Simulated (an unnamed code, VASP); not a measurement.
# One calculation of CdInS2, two programs

```
CELL_PARAMETERS angstrom
3.98580 0.00000 0.00000
-1.99290 3.45180 0.00000
0.00000 0.00000 7.45185
ATOMIC_POSITIONS crystal
Cd 0.00000 0.00000 0.00000
In 0.00000 0.00000 0.50000
S 0.66667 0.33333 0.75786
S 0.33333 0.66667 0.24214
```

Alike in both runs: task single point; functional PBE; k mesh 15 × 15 × 8; occupations gaussian, width 0.15 eV; no spin polarisation.

```csv
,VASP,unnamed code
version,VASP 6.6.1,unnamed code
potentials or method,"VASP PAW PBE potentials, release 64 (Cd, In_d, S)","scalar-relativistic, plane waves, PAW"
plane-wave cutoff (eV),520,420
valence electrons in the cell,37,45
```

|  | VASP | unnamed code | unnamed code less VASP |
| --- | --- | --- | --- |
| gap on the k mesh at the Fermi level (eV) | none | none | - |
| pressure (GPa) | -6.6 | -6.7 | -0.06 |
| traceless stress, the component that is largest in VASP (GPa) | -3.94 | -3.96 | -0.019 |
| rms of the force components (eV/Å) | 0.024 | 0.030 | +0.0064 |

Atom by atom the forces differ by 0.006 eV/Å (rms over components). A gap of «none» marks a metal or a gap that the smearing closes. VASP's potentials hold 37 valence electrons a cell and the unnamed code's 45, so a difference there can come from the potentials and not from the codes.

How long it took:

|  | VASP | unnamed code |
| --- | --- | --- |
| wall time | not given | 18 s |
| run on | 1 core | 2 threads |
| processor | Intel Xeon 6975P-C (Granite Rapids) | Intel Xeon at 2.7 GHz |
| launch command | `mpirun -np 1 vasp_std > vasp.out` | `dft run input.yaml --threads 2 --pin off --max-ram 4096MiB --backend cpu --events-out ev --progress --plain --runs-dir out` |

Each run was timed once on a shared host, so it is rough. A time includes anything else that the run computed. The unnamed code was a development build.
